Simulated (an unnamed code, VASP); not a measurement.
# One calculation of Rb5Na2S, two programs

The input INCAR:

```
SYSTEM = Rb5Na2S
PREC     = Accurate       ! precision mode
ENCUT    = 600            ! plane-wave cutoff, eV
EDIFF    = 1E-6           ! SCF threshold, eV
ISMEAR   = 0              ! smearing method
SIGMA    = 0.1            ! smearing width, eV
LREAL    = .FALSE.        ! projectors in reciprocal space
LASPH    = .TRUE.         ! aspherical terms in the spheres
NELM     = 80             ! most SCF steps
ALGO     = Normal         ! electronic algorithm
ISIF     = 3              ! what is computed and relaxed
LWAVE    = .FALSE.        ! write WAVECAR
LCHARG   = .FALSE.        ! write CHGCAR
GGA      = PE             ! functional
IBRION   = 2              ! ionic algorithm
NSW      = 90             ! ionic steps
EDIFFG   = -0.04          ! ionic threshold
```

The input KPOINTS:

```
Automatic mesh
0
G
  3 3 2
  0 0 0
```

Contents of POSCAR:

```
Rb5Na2S
1.0
    6.0784024900      0.0000000000      0.0000000000
   -3.0392012500      5.2640509700      0.0000000000
    0.0000000000      0.0000000000     10.6247174400
Rb Na S
5 2 1
Direct
    0.3333333300      0.6666666700      0.1830378000
    0.6666666700      0.3333333300      0.1830378000
    0.6666666700      0.3333333300      0.8169622000
    0.3333333300      0.6666666700      0.8169622000
    0.0000000000      0.0000000000      0.5000000000
    0.3333333300      0.6666666700      0.5000000000
    0.6666666700      0.3333333300      0.5000000000
    0.0000000000      0.0000000000      0.0000000000
```

Input for the unnamed code:

```yaml
crystal:
  lattice:
    - [6.07840249, 0.0, 0.0]
    - [-3.03920125, 5.26405097, 0.0]
    - [0.0, 0.0, 10.62471744]
  atoms:
    - { symbol: Rb, position: [0.33333333, 0.66666667, 0.1830378] }
    - { symbol: Rb, position: [0.66666667, 0.33333333, 0.1830378] }
    - { symbol: Rb, position: [0.66666667, 0.33333333, 0.8169622] }
    - { symbol: Rb, position: [0.33333333, 0.66666667, 0.8169622] }
    - { symbol: Rb, position: [0.0, 0.0, 0.5] }
    - { symbol: Na, position: [0.33333333, 0.66666667, 0.5] }
    - { symbol: Na, position: [0.66666667, 0.33333333, 0.5] }
    - { symbol: S, position: [0.0, 0.0, 0.0] }
basis:
  ecutwfc: 420
kpoints:
  mp_grid: { grid: [3, 3, 2] }
hamiltonian:
  xc: pbe
scf:
  occupations: { method: gaussian, width: 0.1 }
  lower_state_search: "off"
output:
  forces: true
  stress: true
  eigenvalues: true
relax:
  adjacent_minimum: "off"
  f_tol: 0.04
  max_steps: 70
  cell: { stress_tol: 0.4 }
```

Alike in both runs: task relaxation of cell and atoms; functional PBE; k mesh 3 × 3 × 2; occupations gaussian, width 0.1 eV; no spin polarisation.

```csv
,VASP,unnamed code
version,VASP 6.6.1,unnamed code
potentials or method,"VASP PAW PBE potentials, release 64 (Rb_sv, Na_pv, S), cutoff 600 eV","scalar-relativistic, plane waves, PAW"
valence electrons in the cell,65,69
```

The unnamed code gave:

```
gap on the k mesh at the Fermi level, each at its own relaxed structure (eV) : none
relaxed volume (Å³/atom)                                                     : 52.34
relaxed cell length with the largest relative difference (Å)                 : 11.599
```

Q: Which values does VASP return?

A: gap on the k mesh at the Fermi level, each at its own relaxed structure (eV): none; relaxed volume (Å³/atom): 53.06; relaxed cell length with the largest relative difference (Å): 11.789.

A gap of «none» marks a metal or a gap that the smearing closes. VASP's potentials hold 65 valence electrons a cell and the unnamed code's 69, so a difference there can come from the potentials and not from the codes.

The k mesh is coarse, so the values compare programs but aren't converged. Noted on VASP's run: the volume moved by over 15 %.

Time and hardware:

|  | unnamed code | VASP |
| --- | --- | --- |
| wall time | 38 s | not given |
| run on | 1 thread | 1 core |
| processor | Arm Neoverse V1 | Intel Xeon Platinum 8559C (Emerald Rapids) |
| launch command | `dft run input.yaml --threads 1 --pin off --max-ram 2560MiB --backend cpu --events-out ev --progress --plain --runs-dir out` | `mpirun -np 1 vasp_std > vasp.out` |

Each time is that of a single run on a host shared with other jobs, which can slow it. The unnamed code's time covers its whole relaxation, of 5 steps. The unnamed code was a development build.
